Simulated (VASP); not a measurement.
# Zr3MoS2 (an interface model) in VASP: single point with PBEsol+D3(BJ)

Aim: the single point of Zr3MoS2 (an interface model) with PBEsol+D3(BJ).

All numbers are computed with VASP 6.6.1; they aren't measurements. Logs are shortened: lines on timing, memory, paths and dates and some standing lists are left out, and cuts for length are marked.

### 1 The cell of the first run

The cell holds layers of an interface, 6 atoms: a = 3.117 Å, b = 3.117 Å, c = 25.050 Å, α = 90.00°, β = 90.00°, γ = 120.00°.

### 2 Single point, PBEsol+D3(BJ)

The input, INCAR:

```
ALGO = Normal
DIPOL = 0.5 0.5 0.514
EDIFF = 1E-6
ENCUT = 400
GGA = PS
GGA_COMPAT = F
IDIPOL = 3
ISIF = 2
ISMEAR = 1
IVDW = 12
LASPH = T
LCHARG = T
LDIPOL = T
LELF = T
LREAL = F
LVACPOTAV = T
LVHAR = T
LWAVE = F
NBANDS = 40
NELM = 120
NELMDL = -8
PREC = Accurate
SIGMA = 0.1
```

The input, KPOINTS:

```
k-points
0
Gamma
  8 8 1
```

The input, POSCAR:

```
Zr3MoS2
1.0
    3.1168850776      0.0000000000      0.0000000000
   -1.5584425388      2.6993016579      0.0000000000
    0.0000000000      0.0000000000     25.0498154914
Zr S Mo
3 2 1
Direct
    0.3333333333      0.6666666667      0.2794431760
    0.6666666667      0.3333333333      0.3779055400
    0.3333333333      0.6666666667      0.4814764818
    0.3333333333      0.6666666667      0.5851525108
    0.3333333333      0.6666666667      0.7112786086
    1.0000000000      0.0000000000      0.6491065422
```

Potentials or basis: VASP PAW PBE potentials, release 64 (Zr_sv, S, Mo_sv).

Run with:

```console
cat potpaw_PBE.64/Zr_sv/POTCAR potpaw_PBE.64/S/POTCAR potpaw_PBE.64/Mo_sv/POTCAR > POTCAR
mpirun -np 1 vasp_std > vasp.out
```

OUTCAR:

```text
EDIFF = 1E-6
   ENCUT = 400
   GGA = PS
   ISIF = 2
   ISMEAR = 1
   IVDW = 12
   LASPH = T
   LREAL = F
   NELM = 120
   NELMDL = -8
   PREC = Accurate
 IVDW          = 12

 ion  position               nearest neighbor table
   1  0.333  0.667  0.279-   2 3.05   2 3.05   2 3.05
   2  0.667  0.333  0.378-   1 3.05   1 3.05   1 3.05   3 3.16   3 3.16   3 3.16
   3  0.333  0.667  0.481-   4 2.60   2 3.16   2 3.16   2 3.16
   4  0.333  0.667  0.585-   6 2.41   6 2.41   6 2.41   3 2.60
   5  0.333  0.667  0.711-   6 2.38   6 2.38   6 2.38
   6  0.000  0.000  0.649-   5 2.38   5 2.38   5 2.38   4 2.41   4 2.41   4 2.41

  LATTYP: Found a hexagonal cell.
 ALAT       =     3.1168850776
 C/A-ratio  =     8.0368107478

  Lattice vectors:

 A1 = (   3.1168850776,   0.0000000000,   0.0000000000)
 A2 = (  -1.5584425388,   2.6993016579,   0.0000000000)
 A3 = (   0.0000000000,   0.0000000000,  25.0498154914)

Analysis of symmetry for initial positions (statically):
=====================================================================
 Subroutine PRICEL returns:
 Original cell was already a primitive cell.

 Routine SETGRP: Setting up the symmetry group for a
 hexagonal supercell.

 Subroutine GETGRP returns: Found  6 space group operations
 (whereof  6 operations were pure point group operations)
 out of a pool of 24 trial point group operations.

The static configuration has the point symmetry C_3v.

Analysis of symmetry for dynamics (positions and initial velocities):
=====================================================================
 Subroutine PRICEL returns:
 Original cell was already a primitive cell.

 Routine SETGRP: Setting up the symmetry group for a
 hexagonal supercell.

 Subroutine GETGRP returns: Found  6 space group operations
 (whereof  6 operations were pure point group operations)
 out of a pool of 24 trial point group operations.

The dynamic configuration has the point symmetry C_3v.

 Subroutine INISYM returns: Found  6 space group operations
 (whereof  6 operations are pure point group operations),
 and found     1 'primitive' translations

----------------------------------------------------------------------------------------

                                     Primitive cell

  volume of cell :     210.7544

  direct lattice vectors                    reciprocal lattice vectors
     3.116885078  0.000000000  0.000000000     0.320833132  0.185233095  0.000000000
    -1.558442539  2.699301658  0.000000000     0.000000000  0.370466190  0.000000000
     0.000000000  0.000000000 25.049815491     0.000000000  0.000000000  0.039920454

  length of vectors
[... 86 lines left out ...]
   NELECT =      62.0000    total number of electrons
   NUPDOWN=      -1.0000    fix difference up-down
   EMIN   =  10.00;   EMAX   =-10.00  energy-range for DOS
   EFERMI =   0.00;   METHOD = LEGACY
   ISMEAR =     1;   SIGMA  =   0.10  broadening in eV -4-tet -1-fermi 0-gaus
   EFERMI_NEDOS =   21; number of points for ismear=-14 and -15
   IALGO  =     38    algorithm
   IMIX   =      4    mixing-type and parameters
     AMIX     =   0.40;   BMIX     =  1.00
     AMIX_MAG =   1.60;   BMIX_MAG =  1.00
  volume/ion in A,a.u.               =      35.13       237.04
  Fermi-wavevector in a.u.,A,eV,Ry     =   1.088796  2.057526 16.129387  1.185477
  Thomas-Fermi vector in A             =   2.224985
   LORBIT       =      0    0 simple, 1 ext, 2 COOP (PROOUT), +10 PAW based schemes
   GGA     = PS    functional components
   LHFCALC =     F    Hartree Fock is set to
   AEXX    =    0.0000 exact exchange contribution
   IVDW    =    12    specifies the selected vdW correction
   LEPSILON=     F    determine dielectric tensor
   LRPA    =     F    only Hartree local field effects (RPA)
 non-spin polarized calculation
 Methfessel and Paxton  Order N= 1 SIGMA  =   0.10
  energy-cutoff  :      400.00
  volume of cell :      210.75
 maximum number of plane-waves:      3865
   NGX = 11   NGY = 11   NGZ = 81

 dipolmoment           0.000000      0.000000     -0.000906 electrons x Angstroem

 number of electron      62.0000003 magnetization

 dipolmoment           0.000000      0.000000      0.018710 electrons x Angstroem

 Free energy of the ion-electron system (eV)
  ---------------------------------------------------
  ext. energy  EPLUGINS =         0.00000000
  ---------------------------------------------------
  free energy    TOTEN  =       -49.53864933 eV

  energy without entropy =      -49.54106455  energy(sigma->0) =      -49.53945440

 E-fermi :   2.9727     XC(G=0):  -6.8491

 val. band max:        2.9558877790   @ k =   0.2500   0.0000   0.0000
 cond. band min:       2.9798680255   @ k =   0.0000   0.0000   0.0000
 fundamental gap:      0.0239802465
 Fermi energy:         2.9726586616

 k-point     1 :       0.0000    0.0000    0.0000
  band No.  band energies     occupation
      1     -58.7714      2.00000
      2     -45.5600      2.00000
      3     -45.4496      2.00000
      4     -45.1260      2.00000
      5     -32.9879      2.00000
      6     -32.7238      2.00000
[... 419 lines left out ...]
     39       5.4780      0.00000
     40       6.6196      0.00000

------------------------ aborting loop because EDIFF is reached ----------------------------------------

 Edisp (eV)   -2.47628

 E8    (eV) :    -1.7421

  FORCE on cell =-STRESS in cart. coord.  units (eV):
  Direction    XX          YY          ZZ          XY          YZ          ZX
  --------------------------------------------------------------------------------------
  -------------------------------------------------------------------------------------
  Total      -2.11338    -2.11338    -0.18467     0.00000    -0.00000     0.00000
  in kB     -16.06615   -16.06615    -1.40389     0.00000    -0.00000     0.00000
  external pressure =      -11.18 kB  Pullay stress =        0.00 kB

 VOLUME and BASIS-vectors are now :
 -----------------------------------------------------------------------------
  energy-cutoff  :      400.00
  volume of cell :      210.75
      direct lattice vectors                 reciprocal lattice vectors
     3.116885078  0.000000000  0.000000000     0.320833132  0.185233095  0.000000000
    -1.558442539  2.699301658  0.000000000     0.000000000  0.370466190  0.000000000
     0.000000000  0.000000000 25.049815491     0.000000000  0.000000000  0.039920454

 POSITION                                       TOTAL-FORCE (eV/Angst)
 -----------------------------------------------------------------------------------
     -0.00000      1.79953      7.00000        -0.000000     -0.000000     -0.007255
      1.55844      0.89977      9.46646        -0.000000      0.000000      0.015276
     -0.00000      1.79953     12.06090         0.000000      0.000000     -0.022203
     -0.00000      1.79953     14.65796         0.000000      0.000000     -0.006202
     -0.00000      1.79953     17.81740         0.000000      0.000000      0.016657
      0.00000      0.00000     16.26000         0.000000     -0.000000      0.003727
 -----------------------------------------------------------------------------------
    total drift:                               -0.000000     -0.000000     -0.001504

  FREE ENERGIE OF THE ION-ELECTRON SYSTEM (eV)
  ---------------------------------------------------
  free  energy   TOTEN  =       -52.0149252116 eV

  energy  without entropy=      -52.0173404295  energy(sigma->0) =      -52.01573028

 vacuum level on the upper side and lower side of the slab         7.808         7.404
```

It took 2.1 min on 1 thread of Intel Xeon 8481C, shared host; peak memory 0.28 GiB.

What came out:

| Quantity | Value |
| --- | --- |
| Free energy | -52.0149 eV |
| Largest force | 0.022 eV/Å |
| Band gap on the k mesh | zero (bands 31 and 32 overlap by 1.18 eV) |
| Dispersion energy per atom | -0.413 eV |

Forces in eV/Å, atoms in the order of the input:
```
Zr   0.000  0.000 -0.007
Zr   0.000  0.000  0.015
Zr   0.000  0.000 -0.022
S    0.000  0.000 -0.006
S    0.000  0.000  0.017
Mo   0.000  0.000  0.004
```

Levels at points of the mesh, in eV from the Fermi level:
```
           k point  band 28  band 29  band 30  band 31  band 32  band 33  band 34  band 35
(0.00, 0.00, 0.00)    -1.55     0.01     0.72     1.09     1.09     1.14     1.21     1.21
(0.50, 0.00, 0.00)    -2.00    -1.50    -0.88    -0.06     1.19     1.29     1.47     1.64
```

Caveat: the PAW data sets were made with another functional, which shifts forces and pressure a little.

The gap in the log of VASP goes by the Fermi energy; the results here count the filled bands.